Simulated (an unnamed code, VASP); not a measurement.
**Two plane-wave programs on BiS**

INCAR

```
SYSTEM = BiS
PREC = Accurate ; ENCUT = 600
EDIFF = 1E-7 ; ISMEAR = 0
SIGMA = 0.1 ; LREAL = .False.
LASPH = .True. ; NELM = 60
ALGO = Normal ; ISIF = 3
LWAVE = .False. ; LCHARG = .False.
GGA = PE ; IBRION = 2
NSW = 90 ; EDIFFG = -0.04
```

Contents of KPOINTS:

```
Automatic mesh
0
Gamma
  6 6 4
  0 0 0
```

File POSCAR:

```
BiS
1.0
    4.9848197800      0.0000000000      0.0000000000
   -2.4924098900      4.3169805600      0.0000000000
    0.0000000000      0.0000000000      5.0922589700
Bi S
1 1
Direct
    0.0000000000      0.0000000000      0.0000000000
    0.0000000000      0.0000000000      0.5000000000
```

Input for the unnamed code:

```yaml
crystal:
  lattice:
    - [4.98481978, 0.0, 0.0]
    - [-2.49240989, 4.31698056, 0.0]
    - [0.0, 0.0, 5.09225897]
  atoms:
    - { symbol: Bi, position: [0.0, 0.0, 0.0] }
    - { symbol: S, position: [0.0, 0.0, 0.5] }
basis:
  ecutwfc: 420
kpoints:
  mp_grid: { grid: [6, 6, 4] }
hamiltonian:
  xc: pbe
scf:
  occupations: { method: gaussian, width: 0.1 }
  lower_state_search: "off"
output:
  forces: true
  stress: true
  eigenvalues: true
relax:
  adjacent_minimum: "off"
  f_tol: 0.04
  max_steps: 70
  cell: { stress_tol: 0.4 }
```

Alike in both runs: task relaxation of cell and atoms; functional PBE; k mesh 6 × 6 × 4; occupations gaussian, width 0.1 eV; no spin polarisation.

|  | VASP | unnamed code |
| --- | --- | --- |
| version | VASP 6.6.1 | unnamed code |
| potentials or method | VASP PAW PBE potentials, release 64 (Bi_d, S), cutoff 600 eV | scalar-relativistic, plane waves, PAW |
| valence electrons in the cell | 21 | 21 |

VASP gave:

```
gap on the k mesh at the Fermi level, each at its own relaxed structure (eV) : none
relaxed volume (Å³/atom)                                                     : 27.86
relaxed cell length with the largest relative difference (Å)                 : 5.432
```

**Question.** Estimate the unnamed code's values.

**Answer.** gap on the k mesh at the Fermi level, each at its own relaxed structure (eV): none; relaxed volume (Å³/atom): 29.32; relaxed cell length with the largest relative difference (Å): 5.091.

A gap of «none» marks a metal or a gap that the smearing closes. One of these differences is far larger than is usual between the two programs; its cause wasn't traced.

Neither program's run includes spin-orbit coupling. Noted on VASP's run: the volume moved by over 15 %.

Time and hardware:

- unnamed code: 20 s of wall time on 1 thread of an Intel Xeon at 2.6 GHz (Ice Lake), started by `dft run input.yaml --threads 1 --pin off --max-ram 2560MiB --backend cpu --events-out ev --progress --plain --runs-dir out`.

Each run was timed once on a host shared with other jobs, which can slow it. The unnamed code's time covers its whole relaxation, of 9 steps. The unnamed code was a development build. These times show the scale of the cost.
